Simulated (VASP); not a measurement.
# Ag (C2/m) in VASP: a series of runs

The runs below take Ag through electric field gradients, with PBEsol.

Program: VASP 6.6.1. These are calculated values, not measurements. Logs are shortened: lines on timing, memory, paths and dates and some standing lists are left out, and cuts for length are marked.

## Step 1: The cell of the first run

It takes space group C2/m (No. 12, monoclinic). Conventional cell: a = 5.062 Å, b = 2.922 Å, c = 4.702 Å, α = 90.00°, β = 90.00°, γ = 90.00°. Within 3.0 Å of Ag (site symmetry m) lie 9 Ag at 2.20 to 2.92 Å.

## Step 2: Electric field gradients, PBEsol (shortest bond scaled by 0.76)

INCAR reads:

```
PREC     = Accurate       # precision mode
ENCUT    = 470            # plane-wave cutoff, eV
EDIFF    = 1E-8           # SCF threshold, eV
ISMEAR   = -1             # smearing method
SIGMA    = 0.05           # smearing width, eV
LREAL    = F              # projectors in reciprocal space
LASPH    = T              # aspherical terms in the spheres
NELM     = 120            # most SCF steps
ALGO     = Normal         # electronic algorithm
ISIF     = 2              # what is computed and relaxed
LWAVE    = F              # write WAVECAR
LCHARG   = F              # write CHGCAR
GGA      = PS             # functional
LEFG     = T            
NBANDS   = 26             # bands
GGA_COMPAT= F
```

KPOINTS reads:

```
regular mesh
0
Gamma
  12 12 7
```

POSCAR reads:

```
Ag
1.0
    2.9222991408      0.0000000000      0.0000000000
   -1.4611495704      2.5307852934      0.0000000000
    0.0000000000      0.0000000000      4.7016618100
Ag
2
Direct
    0.2533333333      0.6266666667      0.1900000000
    0.7466666667      0.3733333333      0.8100000000
```

Potentials or basis: VASP PAW PBE potentials, release 64 (Ag_sv_GW).

Run with:

```console
$ cat potpaw_PBE.64/Ag_sv_GW/POTCAR > POTCAR
$ mpirun -np 1 vasp_std > vasp.out
```

OUTCAR:

```text
PREC = Accurate
   ENCUT = 470
   EDIFF = 1E-8
   ISMEAR = -1
   LREAL = F
   LASPH = T
   NELM = 120
   ISIF = 2
   GGA = PS

 ion  position               nearest neighbor table
   1  0.253  0.627  0.190-   2 2.20   2 2.62   2 2.62
   2  0.747  0.373  0.810-   1 2.20   1 2.62   1 2.62

  LATTYP: Found a hexagonal cell.
 ALAT       =     2.9222991408
 C/A-ratio  =     1.6088913501

  Lattice vectors:

 A1 = (   2.9222991408,   0.0000000000,   0.0000000000)
 A2 = (  -1.4611495704,   2.5307852934,   0.0000000000)
 A3 = (   0.0000000000,   0.0000000000,   4.7016618100)

Analysis of symmetry for initial positions (statically):
=====================================================================
 Subroutine PRICEL returns:
 Original cell was already a primitive cell.

 Routine SETGRP: Setting up the symmetry group for a
 hexagonal supercell.

 Subroutine GETGRP returns: Found  4 space group operations
 (whereof  4 operations were pure point group operations)
 out of a pool of 24 trial point group operations.

The static configuration has the point symmetry C_2h.

Analysis of symmetry for dynamics (positions and initial velocities):
=====================================================================
 Subroutine PRICEL returns:
 Original cell was already a primitive cell.

 Routine SETGRP: Setting up the symmetry group for a
 hexagonal supercell.

 Subroutine GETGRP returns: Found  4 space group operations
 (whereof  4 operations were pure point group operations)
 out of a pool of 24 trial point group operations.

The dynamic configuration has the point symmetry C_2h.

 Subroutine INISYM returns: Found  4 space group operations
 (whereof  4 operations are pure point group operations),
 and found     1 'primitive' translations

----------------------------------------------------------------------------------------

                                     Primitive cell

  volume of cell :      34.7721

  direct lattice vectors                    reciprocal lattice vectors
     2.922299141  0.000000000  0.000000000     0.342196316  0.197567135  0.000000000
    -1.461149570  2.530785293  0.000000000     0.000000000  0.395134270  0.000000000
     0.000000000  0.000000000  4.701661810     0.000000000  0.000000000  0.212690755

  length of vectors
     2.922299141  2.922299141  4.701661810     0.395134270  0.395134270  0.212690755

  position of ions in fractional coordinates (direct lattice)
     0.253333333  0.626666667  0.190000000
     0.746666667  0.373333333  0.810000000

  ion indices of the primitive-cell ions
   primitive index   ion index
                 1           1
                 2           2

----------------------------------------------------------------------------------------

 KPOINTS: regular mesh

Automatic generation of k-mesh.
 Grid dimensions read from file:
 generate k-points for:   12   12    7

 Generating k-lattice:

  Cartesian coordinates                     Fractional coordinates (reciprocal lattice)
     0.028516360  0.016463928  0.000000000     0.083333333  0.000000000  0.000000000
     0.000000000  0.032927856  0.000000000     0.000000000  0.083333333  0.000000000
     0.000000000  0.000000000  0.030384394     0.000000000  0.000000000  0.142857143

  Length of vectors
     0.032927856  0.032927856  0.030384394

  Shift w.r.t. Gamma in fractional coordinates (k-lattice)
     0.000000000  0.000000000  0.000000000

 Subroutine IBZKPT returns following result:
 ===========================================

 Found    277 irreducible k-points:

 Following reciprocal coordinates:
            Coordinates               Weight
  0.000000  0.000000  0.000000      1.000000
  0.083333  0.000000  0.000000      2.000000
  0.000000  0.083333  0.000000      4.000000
  0.166667  0.000000  0.000000      2.000000
  0.000000  0.166667  0.000000      4.000000
  0.250000  0.000000  0.000000      2.000000
[... 16 lines left out ...]
 -0.083333  0.416667  0.000000      4.000000
 -0.416667  0.333333  0.000000      4.000000
 [... further k-points ...]
   k-points           NKPTS =    277   k-points in BZ     NKDIM =    277   number of bands    NBANDS=     26
   number of dos      NEDOS =    301   number of ions     NIONS =      2
   total plane-waves  NPLWV =  20736
   dimension x,y,z NGX =    24 NGY =   24 NGZ =   36
   dimension x,y,z NGXF=    48 NGYF=   48 NGZF=   72
   ions per type =               2
   NGX,Y,Z   is equivalent  to a cutoff of  13.65, 13.65, 12.73 a.u.
   NGXF,Y,Z  is equivalent  to a cutoff of  27.31, 27.31, 25.46 a.u.
 SYSTEM =  unknown system
   PREC   = accura    normal or accurate (medium, high low for compatibility)
   ISTART =      0    job   : 0-new  1-cont  2-samecut
   ICHARG =      2    charge: 1-file 2-atom 10-const
   ISPIN  =      1    spin polarized calculation?
   LNONCOLLINEAR =      F non collinear calculations
   LSORBIT =      F    spin-orbit coupling
   LASPH  =      T    aspherical Exc in radial PAW
   ENCUT  =  470.0 eV  34.54 Ry    5.88 a.u.   5.17  5.17  8.31*2*pi/ulx,y,z
   NELM   =    120;   NELMIN=  2; NELMDL= -5     # of ELM steps
   EDIFF  = 0.1E-07   stopping-criterion for ELM
   LREAL  =      F    real-space projection
   EDIFFG = 0.1E-06   stopping-criterion for IOM
   NSW    =      0    number of steps for IOM
   IBRION =     -1    ionic relax: 0-MD 1-quasi-New 2-CG
   NFREE  =      0    steps in history (QN), initial steepest desc. (CG)
   ISIF   =      2    stress and relaxation
   ISYM   =      2    0-nonsym 1-usesym 2-fastsym
   POTIM  = 0.5000    time-step for ionic-motion
   TEBEG  =    0.0;   TEEND  =   0.0 temperature during run
   PSTRESS=    0.0 pullay stress
   NELECT =      38.0000    total number of electrons
   NUPDOWN=      -1.0000    fix difference up-down
   EMIN   =  10.00;   EMAX   =-10.00  energy-range for DOS
   EFERMI =   0.00;   METHOD = LEGACY
   ISMEAR =    -1;   SIGMA  =   0.05  broadening in eV -4-tet -1-fermi 0-gaus
   EFERMI_NEDOS =   21; number of points for ismear=-14 and -15
   IALGO  =     38    algorithm
   IMIX   =      4    mixing-type and parameters
     AMIX     =   0.40;   BMIX     =  1.00
     AMIX_MAG =   1.60;   BMIX_MAG =  1.00
  volume/ion in A,a.u.               =      17.39       117.33
  Fermi-wavevector in a.u.,A,eV,Ry     =   1.686264  3.186577 38.687981  2.843486
  Thomas-Fermi vector in A             =   2.768960
   LORBIT       =      0    0 simple, 1 ext, 2 COOP (PROOUT), +10 PAW based schemes
   GGA     = PS    functional components
   LHFCALC =     F    Hartree Fock is set to
   AEXX    =    0.0000 exact exchange contribution
   IVDW    =     0    specifies the selected vdW correction
   LEPSILON=     F    determine dielectric tensor
   LRPA    =     F    only Hartree local field effects (RPA)
 non-spin polarized calculation
  energy-cutoff  :      470.00
  volume of cell :       34.77
 maximum number of plane-waves:       817
 NGX is ok and might be reduce to    24

 number of electron      37.9999989 magnetization

 Free energy of the ion-electron system (eV)
  ---------------------------------------------------
  ext. energy  EPLUGINS =         0.00000000
  ---------------------------------------------------
  free energy    TOTEN  =        -0.77388718 eV

  energy without entropy =       -0.77116384  energy(sigma->0) =       -0.77252551

 E-fermi :   7.0017     XC(G=0): -12.4621

 val. band max:        6.9678459868   @ k =   0.0000   0.2500   0.2857
 cond. band min:       7.0443781283   @ k =   0.4167   0.0833   0.4286
 fundamental gap:      0.0765321416
 Fermi energy:         7.0017197032

 k-point     1 :       0.0000    0.0000    0.0000
  band No.  band energies     occupation
      1     -85.1869      2.00000
      2     -85.0598      2.00000
      3     -49.1020      2.00000
      4     -48.5973      2.00000
      5     -48.5347      2.00000
      6     -48.5312      2.00000
[... 18 lines left out ...]
     25      25.8801      0.00000
     26      26.0426      0.00000

 k-point     2 :       0.0833    0.0000    0.0000
  band No.  band energies     occupation
      1     -85.1850      2.00000
      2     -85.0606      2.00000
      3     -49.1032      2.00000
      4     -48.6144      2.00000
      5     -48.5489      2.00000
      6     -48.5281      2.00000
[... 18 lines left out ...]
     25      24.5299      0.00000
[... 608 lines left out ...]
     25      19.9732      0.00000
     26      23.0061      0.00000

 k-point    24 :      -0.4167    0.3333    0.0000
  band No.  band energies     occupation
      1     -85.1669      2.00000
      2     -85.0628      2.00000
      3     -49.1047      2.00000
      4     -48.7215      2.00000
      5     -48.6025      2.00000
      6     -48.5463      2.00000
[... 18 lines left out ...]
     25      19.8985      0.00000
     26      22.9418      0.00000

 [... further k-points ...]

------------------------ aborting loop because EDIFF is reached ----------------------------------------

  FORCE on cell =-STRESS in cart. coord.  units (eV):
  Direction    XX          YY          ZZ          XY          YZ          ZX
  --------------------------------------------------------------------------------------
  -------------------------------------------------------------------------------------
  Total        3.6321126      1.1779642      9.2778218      2.1253548      2.7579088      4.7768381
  in kB      167.3549364     54.2764362    427.4893003     97.9288538    127.0747099    220.0998482
  external PRESSURE =     216.3735577 kB  Pullay stress =       0.0000000 kB

 VOLUME and BASIS-vectors are now :
 -----------------------------------------------------------------------------
  energy-cutoff  :      470.00
  volume of cell :       34.77
      direct lattice vectors                 reciprocal lattice vectors
     2.922299141  0.000000000  0.000000000     0.342196316  0.197567135  0.000000000
    -1.461149570  2.530785293  0.000000000     0.000000000  0.395134270  0.000000000
     0.000000000  0.000000000  4.701661810     0.000000000  0.000000000  0.212690755

 POSITION                                       TOTAL-FORCE (eV/Angst)
 -----------------------------------------------------------------------------------
     -0.17534      1.58596      0.89332         2.720784      1.570846      7.097533
      1.63649      0.94483      3.80835        -2.720784     -1.570846     -7.097533
 -----------------------------------------------------------------------------------
    total drift:                                0.000000     -0.000000      0.000000

  FREE ENERGIE OF THE ION-ELECTRON SYSTEM (eV)
  ---------------------------------------------------
  free  energy   TOTEN  =        -0.7738871781 eV

  energy  without entropy=       -0.7711638391  energy(sigma->0) =       -0.77252551

 Electric field gradients (V/A^2)
---------------------------------------------------------------------
 ion       V_xx      V_yy      V_zz      V_xy      V_xz      V_yz
---------------------------------------------------------------------
   1     -11.820    -7.370    19.190    -3.851    -1.964    -1.134
   2     -11.820    -7.370    19.190    -3.851    -1.964    -1.134
---------------------------------------------------------------------

 Electric field gradients after diagonalization (V/A^2)
 (convention: |V_zz| > |V_xx| > |V_yy|)
----------------------------------------------------------------------
 ion       V_xx      V_yy      V_zz     asymmetry (V_yy - V_xx)/ V_zz
----------------------------------------------------------------------
   1     -14.196    -5.147    19.344       0.468
   2     -14.196    -5.147    19.344       0.468
----------------------------------------------------------------------

           NMR quadrupolar parameters

 Cq : quadrupolar parameter    Cq=e*Q*V_zz/h
 eta: asymmetry parameters     (V_yy - V_xx)/ V_zz
 Q  : nuclear electric quadrupole moment in mb (millibarn)
----------------------------------------------------------------------
 ion       Cq(MHz)       eta       Q (mb)
----------------------------------------------------------------------
   1       0.047       0.468       1.000
   2       0.047       0.468       1.000
----------------------------------------------------------------------
```

It took 3.8 min on 1 thread of AMD EPYC 7R13 (Zen 3), shared host; peak memory 0.29 GiB.

What came out:

| Item | Value |
| --- | --- |
| Free energy | -0.7739 eV |
| Pressure | 21.6 GPa |
| Largest force | 7.762 eV/Å |
| Band gap on the k mesh | zero (bands 19 and 20 overlap by 6.17 eV) |
| Largest electric field gradient by atom | Ag +19.3 V/Å² |

Forces on the atoms (eV/Å):
```
Ag   2.721  1.571  7.098
Ag  -2.721 -1.571 -7.098
```

Electric field gradients, principal values (V/Å²):
| atom | least | middle | greatest (by size) |
| --- | --- | --- | --- |
| 1 Ag | -5.147 | -14.196 | 19.344 |
| 2 Ag | -5.147 | -14.196 | 19.344 |

Caveat: the cell differs from its parent crystal (shortest bond scaled by 0.76); the stress differs along the axes, from 5 to 43 GPa; without QUAD_EFG the Cq values of the log hold for a quadrupole moment of 1 mb, not for the nuclei; the PAW data sets were made with another functional, which shifts forces and pressure a little.

(Part 1 of 2 ends here.)

The gap in the log of VASP goes by the Fermi energy; the results here count the filled bands.